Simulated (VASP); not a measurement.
# GaP in VASP: further runs

GaP is run at these levels: PBE; tasks: single point.

Everything below comes from runs of VASP 6.6.1. Logs are shortened: lines on timing, memory, paths and dates and some standing lists are left out, and cuts for length are marked.

## (1) The cell of the first run

The structure is tetragonal, space group I-4m2 (No. 119). The conventional cell has a = 3.816 Å, b = 3.816 Å, c = 5.498 Å, α = 90.00°, β = 90.00°, γ = 90.00°. Within 3.1 Å of Ga (site symmetry -4m2) lie 4 P at 2.35 Å. P (site symmetry -4m2) has 4 Ga at 2.35 Å within 3.1 Å.

## (2) Single point, PBE (epitaxial xy strain -1.0%)

Contents of INCAR:

```
PREC = Accurate ; ENCUT = 500
EDIFF = 1E-6 ; ISMEAR = -1
SIGMA = 0.02 ; LREAL = False
LASPH = True ; NELM = 120
ALGO = Normal ; ISIF = 2
LWAVE = False ; LCHARG = True
GGA = PE ; LELF = True
LVHAR = True ; NBANDS = 16
GGA_COMPAT = False
```

Contents of KPOINTS:

```
regular mesh
0
Gamma
  8 8 8
```

Contents of POSCAR:

```
GaP
1.0
    0.0000000000      2.6981452958      2.7489810509
    2.6981452958      0.0000000000      2.7489810509
    2.6981452958      2.6981452958      0.0000000000
Ga P
1 1
Direct
    0.0000000000      0.0000000000      0.0000000000
    0.2500000000      0.2500000000      0.2500000000
```

Potentials or basis: VASP PAW PBE potentials, release 64 (Ga_d, P).

The run is started by

```
> cat potpaw_PBE.64/Ga_d/POTCAR potpaw_PBE.64/P/POTCAR > POTCAR
> mpirun -np 1 vasp_std > vasp.out
```

OUTCAR:

```text
PREC = Accurate
   ENCUT = 500
   EDIFF = 1E-6
   ISMEAR = -1
   LREAL = False
   LASPH = True
   NELM = 120
   ISIF = 2
   GGA = PE

 ion  position               nearest neighbor table
   1  0.000  0.000  0.000-   2 2.35   2 2.35   2 2.35   2 2.35
   2  0.250  0.250  0.250-   1 2.35   1 2.35   1 2.35   1 2.35

  LATTYP: Found a body centered tetragonal cell.
 ALAT       =     3.8157536706
 C/A-ratio  =     1.4408587599

  Lattice vectors:

 A1 = (  -2.6981452958,   0.0000000000,   2.7489810509)
 A2 = (   2.6981452958,   0.0000000000,   2.7489810509)
 A3 = (   0.0000000000,   2.6981452958,  -2.7489810509)

Analysis of symmetry for initial positions (statically):
=====================================================================
 Subroutine PRICEL returns:
 Original cell was already a primitive cell.

 Routine SETGRP: Setting up the symmetry group for a
 body centered tetragonal supercell.

 Subroutine GETGRP returns: Found  8 space group operations
 (whereof  8 operations were pure point group operations)
 out of a pool of 16 trial point group operations.

The static configuration has the point symmetry D_2d.

Analysis of symmetry for dynamics (positions and initial velocities):
=====================================================================
 Subroutine PRICEL returns:
 Original cell was already a primitive cell.

 Routine SETGRP: Setting up the symmetry group for a
 body centered tetragonal supercell.

 Subroutine GETGRP returns: Found  8 space group operations
 (whereof  8 operations were pure point group operations)
 out of a pool of 16 trial point group operations.

The dynamic configuration has the point symmetry D_2d.

 Subroutine INISYM returns: Found  8 space group operations
 (whereof  8 operations are pure point group operations),
 and found     1 'primitive' translations

----------------------------------------------------------------------------------------

                                     Primitive cell

  volume of cell :      40.0251

  direct lattice vectors                    reciprocal lattice vectors
     0.000000000  2.698145296  2.748981051    -0.185312481  0.185312481  0.181885575
     2.698145296  0.000000000  2.748981051     0.185312481 -0.185312481  0.181885575
     2.698145296  2.698145296  0.000000000     0.185312481  0.185312481 -0.181885575

  length of vectors
     3.851867710  3.851867710  3.815753671     0.319004379  0.319004379  0.319004379

  position of ions in fractional coordinates (direct lattice)
     0.000000000  0.000000000  0.000000000
     0.250000000  0.250000000  0.250000000

  ion indices of the primitive-cell ions
   primitive index   ion index
                 1           1
                 2           2

----------------------------------------------------------------------------------------

 KPOINTS: regular mesh

Automatic generation of k-mesh.
 Grid dimensions read from file:
 generate k-points for:    8    8    8

 Generating k-lattice:

  Cartesian coordinates                     Fractional coordinates (reciprocal lattice)
    -0.023164060  0.023164060  0.022735697     0.125000000  0.000000000  0.000000000
     0.023164060 -0.023164060  0.022735697     0.000000000  0.125000000  0.000000000
     0.023164060  0.023164060 -0.022735697     0.000000000  0.000000000  0.125000000

  Length of vectors
     0.039875547  0.039875547  0.039875547

  Shift w.r.t. Gamma in fractional coordinates (k-lattice)
     0.000000000  0.000000000  0.000000000

 Subroutine IBZKPT returns following result:
 ===========================================

 Found     59 irreducible k-points:

 Following reciprocal coordinates:
            Coordinates               Weight
  0.000000  0.000000  0.000000      1.000000
  0.125000  0.000000  0.000000      8.000000
  0.250000  0.000000  0.000000      8.000000
  0.375000 -0.000000  0.000000      8.000000
  0.500000  0.000000  0.000000      4.000000
  0.125000  0.125000  0.000000      2.000000
[... 16 lines left out ...]
  0.250000  0.000000  0.125000     16.000000
  0.375000  0.000000  0.125000     16.000000
 [... further k-points ...]
   k-points           NKPTS =     59   k-points in BZ     NKDIM =     59   number of bands    NBANDS=     16
   number of dos      NEDOS =    301   number of ions     NIONS =      2
   total plane-waves  NPLWV =  21952
   dimension x,y,z NGX =    28 NGY =   28 NGZ =   28
   dimension x,y,z NGXF=    56 NGYF=   56 NGZF=   56
   ions per type =               1   1
   NGX,Y,Z   is equivalent  to a cutoff of  12.08, 12.08, 12.20 a.u.
   NGXF,Y,Z  is equivalent  to a cutoff of  24.17, 24.17, 24.40 a.u.
 SYSTEM =  unknown system
   PREC   = accura    normal or accurate (medium, high low for compatibility)
   ISTART =      0    job   : 0-new  1-cont  2-samecut
   ICHARG =      2    charge: 1-file 2-atom 10-const
   ISPIN  =      1    spin polarized calculation?
   LNONCOLLINEAR =      F non collinear calculations
   LSORBIT =      F    spin-orbit coupling
   LASPH  =      T    aspherical Exc in radial PAW
   ENCUT  =  500.0 eV  36.75 Ry    6.06 a.u.   7.02  7.02  6.96*2*pi/ulx,y,z
   NELM   =    120;   NELMIN=  2; NELMDL= -5     # of ELM steps
   EDIFF  = 0.1E-05   stopping-criterion for ELM
   LREAL  =      F    real-space projection
   EDIFFG = 0.1E-04   stopping-criterion for IOM
   NSW    =      0    number of steps for IOM
   IBRION =     -1    ionic relax: 0-MD 1-quasi-New 2-CG
   NFREE  =      0    steps in history (QN), initial steepest desc. (CG)
   ISIF   =      2    stress and relaxation
   ISYM   =      2    0-nonsym 1-usesym 2-fastsym
   POTIM  = 0.5000    time-step for ionic-motion
   TEBEG  =    0.0;   TEEND  =   0.0 temperature during run
   PSTRESS=    0.0 pullay stress
   NELECT =      18.0000    total number of electrons
   NUPDOWN=      -1.0000    fix difference up-down
   EMIN   =  10.00;   EMAX   =-10.00  energy-range for DOS
   EFERMI =   0.00;   METHOD = LEGACY
   ISMEAR =    -1;   SIGMA  =   0.02  broadening in eV -4-tet -1-fermi 0-gaus
   EFERMI_NEDOS =   21; number of points for ismear=-14 and -15
   IALGO  =     38    algorithm
   IMIX   =      4    mixing-type and parameters
     AMIX     =   0.40;   BMIX     =  1.00
     AMIX_MAG =   1.60;   BMIX_MAG =  1.00
  volume/ion in A,a.u.               =      20.01       135.05
  Fermi-wavevector in a.u.,A,eV,Ry     =   1.254262  2.370211 21.404314  1.573173
  Thomas-Fermi vector in A             =   2.388075
   LORBIT       =      0    0 simple, 1 ext, 2 COOP (PROOUT), +10 PAW based schemes
   GGA     = PE    functional components
   LHFCALC =     F    Hartree Fock is set to
   AEXX    =    0.0000 exact exchange contribution
   IVDW    =     0    specifies the selected vdW correction
   LEPSILON=     F    determine dielectric tensor
   LRPA    =     F    only Hartree local field effects (RPA)
 non-spin polarized calculation
  energy-cutoff  :      500.00
  volume of cell :       40.03
 maximum number of plane-waves:      1030
   NGX = 13   NGY = 13   NGZ = 13

 number of electron      18.0000008 magnetization

 Free energy of the ion-electron system (eV)
  ---------------------------------------------------
  ext. energy  EPLUGINS =         0.00000000
  ---------------------------------------------------
  free energy    TOTEN  =        -9.10530501 eV

  energy without entropy =       -9.10530501  energy(sigma->0) =       -9.10530501

 E-fermi :   5.2099     XC(G=0):  -9.8851

 val. band max:        4.8049442224   @ k =   0.0000   0.0000   0.0000
 cond. band min:       6.3368702914   @ k =   0.3750   0.0000   0.3750
 fundamental gap:      1.5319260691
 Fermi energy:         5.2098747078

 k-point     1 :       0.0000    0.0000    0.0000
  band No.  band energies     occupation
      1      -9.8059      2.00000
      2      -9.8001      2.00000
      3      -9.8001      2.00000
      4      -9.7003      2.00000
      5      -9.6977      2.00000
      6      -7.8081      2.00000
[... 8 lines left out ...]
     15      14.3983      0.00000
     16      14.7433      0.00000

 k-point     2 :       0.1250    0.0000    0.0000
  band No.  band energies     occupation
      1      -9.8169      2.00000
      2      -9.7988      2.00000
      3      -9.7953      2.00000
      4      -9.7006      2.00000
      5      -9.6975      2.00000
      6      -7.6026      2.00000
[... 8 lines left out ...]
     15      14.0737      0.00000
     16      14.5321      0.00000

 k-point     3 :       0.2500    0.0000    0.0000
  band No.  band energies     occupation
      1      -9.8483      2.00000
      2      -9.7886      2.00000
      3      -9.7850      2.00000
      4      -9.6998      2.00000
      5      -9.6956      2.00000
      6      -7.0202      2.00000
[... 8 lines left out ...]
     15      13.8084      0.00000
     16      14.7456      0.00000

 k-point     4 :       0.3750   -0.0000    0.0000
  band No.  band energies     occupation
      1      -9.8765      2.00000
      2      -9.7807      2.00000
      3      -9.7771      2.00000
      4      -9.6964      2.00000
      5      -9.6911      2.00000
      6      -6.2061      2.00000
[... 8 lines left out ...]
     15      14.9375      0.00000
     16      15.0523      0.00000
[... 324 lines left out ...]
 k-point    22 :       0.1250    0.0000    0.1250
  band No.  band energies     occupation
      1      -9.8241      2.00000
      2      -9.7960      2.00000
      3      -9.7910      2.00000
      4      -9.7044      2.00000
      5      -9.6948      2.00000
      6      -7.5314      2.00000
[... 8 lines left out ...]
     15      14.7069      0.00000
     16      14.9421      0.00000

 k-point    23 :       0.2500    0.0000    0.1250
  band No.  band energies     occupation
      1      -9.8497      2.00000
      2      -9.7854      2.00000
      3      -9.7812      2.00000
      4      -9.7078      2.00000
      5      -9.6914      2.00000
      6      -7.0710      2.00000
[... 8 lines left out ...]
     15      14.7543      0.00000
     16      15.9727      0.00000

 k-point    24 :       0.3750    0.0000    0.1250
  band No.  band energies     occupation
      1      -9.8750      2.00000
      2      -9.7772      2.00000
      3      -9.7729      2.00000
      4      -9.7063      2.00000
      5      -9.6881      2.00000
      6      -6.3149      2.00000
[... 8 lines left out ...]
     15      15.5813      0.00000
     16      15.7977      0.00000

 [... further k-points ...]

------------------------ aborting loop because EDIFF is reached ----------------------------------------

  FORCE on cell =-STRESS in cart. coord.  units (eV):
  Direction    XX          YY          ZZ          XY          YZ          ZX
  --------------------------------------------------------------------------------------
  -------------------------------------------------------------------------------------
  Total        0.9732687      0.9732687      0.6172483      0.0000000      0.0000000      0.0000000
  in kB       38.9592808     38.9592808     24.7080276      0.0000000      0.0000000      0.0000000
  external PRESSURE =      34.2088631 kB  Pullay stress =       0.0000000 kB

 VOLUME and BASIS-vectors are now :
 -----------------------------------------------------------------------------
  energy-cutoff  :      500.00
  volume of cell :       40.03
      direct lattice vectors                 reciprocal lattice vectors
     0.000000000  2.698145296  2.748981051    -0.185312481  0.185312481  0.181885575
     2.698145296  0.000000000  2.748981051     0.185312481 -0.185312481  0.181885575
     2.698145296  2.698145296  0.000000000     0.185312481  0.185312481 -0.181885575

 POSITION                                       TOTAL-FORCE (eV/Angst)
 -----------------------------------------------------------------------------------
      0.00000      0.00000      0.00000        -0.000000     -0.000000      0.000000
      1.34907      1.34907      1.37449         0.000000      0.000000      0.000000
 -----------------------------------------------------------------------------------
    total drift:                                0.000001      0.000001      0.000000

  FREE ENERGIE OF THE ION-ELECTRON SYSTEM (eV)
  ---------------------------------------------------
  free  energy   TOTEN  =        -9.1053050147 eV

  energy  without entropy=       -9.1053050147  energy(sigma->0) =       -9.10530501
```

Run time: 13 s. Hardware: 1 thread of Intel Xeon 6975P-C (Granite Rapids), shared host; peak memory 0.17 GiB.

Results:

```yaml
Free_energy: -9.1053 eV
Pressure: 3.4 GPa
Band_gap_on_the_k_mesh: 1.53 eV, indirect (least direct gap 1.88 eV)
```

Caveat: the cell differs from its parent crystal (epitaxial xy strain -1.0%). A k mesh can miss the band edges.

(Continued in part 2 of 2.)
